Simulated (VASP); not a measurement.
# CaMg2F: single point with PBE

CaMg2F:

```
CELL_PARAMETERS angstrom
3.46783 0.00000 0.00000
-1.73392 3.00323 0.00000
0.00000 0.00000 17.15834
ATOMIC_POSITIONS crystal
Ca 0.00000 0.00000 0.25000
Ca 0.00000 0.00000 0.75000
Mg 0.33333 0.66667 0.08898
Mg 0.66667 0.33333 0.58898
Mg 0.33333 0.66667 0.41102
Mg 0.66667 0.33333 0.91102
F 0.00000 0.00000 0.00000
F 0.00000 0.00000 0.50000
```

The cell was built from a structure type or drawn by symmetry, and may not be a known phase.

```yaml
Program: VASP 6.6.1
Task: single point
Functional: PBE
Potentials_or_basis: VASP PAW PBE potentials, release 64 (Ca_sv, Mg, F)
Cutoff: 520 eV
k_mesh: 12 × 12 × 4
Occupations: gaussian, width 0.1 eV
Spin: no spin polarisation
```

```
Pressure               : -0.1 GPa
Largest force          : 0.006 eV/Å
Band gap on the k mesh : zero (bands 21 and 22 overlap by 1.94 eV)
```

Forces on the atoms (eV/Å):
```
Ca   0.000  0.000  0.000
Ca   0.000  0.000  0.000
Mg   0.000  0.000 -0.006
Mg   0.000  0.000 -0.006
Mg   0.000  0.000  0.006
Mg   0.000  0.000  0.006
F    0.000  0.000  0.000
F    0.000  0.000  0.000
```

Levels at points of the mesh, in eV from the Fermi level:
```csv
k point,band 17,band 18,band 19,band 20,band 21,band 22,band 23,band 24,band 25,band 26
"(0.00, 0.00, 0.00)",-5.16,-4.44,-4.36,-2.99,-2.09,-0.57,0.06,1.11,2.84,2.84
"(0.50, 0.00, 0.00)",-1.32,-1.10,-1.02,-0.97,-0.86,-0.69,-0.25,0.74,0.75,1.23
"(0.00, 0.00, 0.50)",-4.96,-4.96,-3.62,-3.62,-1.38,-1.38,0.72,0.72,2.84,2.84
"(0.50, 0.00, 0.50)",-1.19,-1.19,-1.05,-1.05,-0.77,-0.77,0.15,0.15,1.12,1.12
```

Wall time 18 min on 1 thread of Intel(R) Xeon(R) Platinum 8559C (Emerald Rapids) (shared host), peak memory 0.5 GiB.
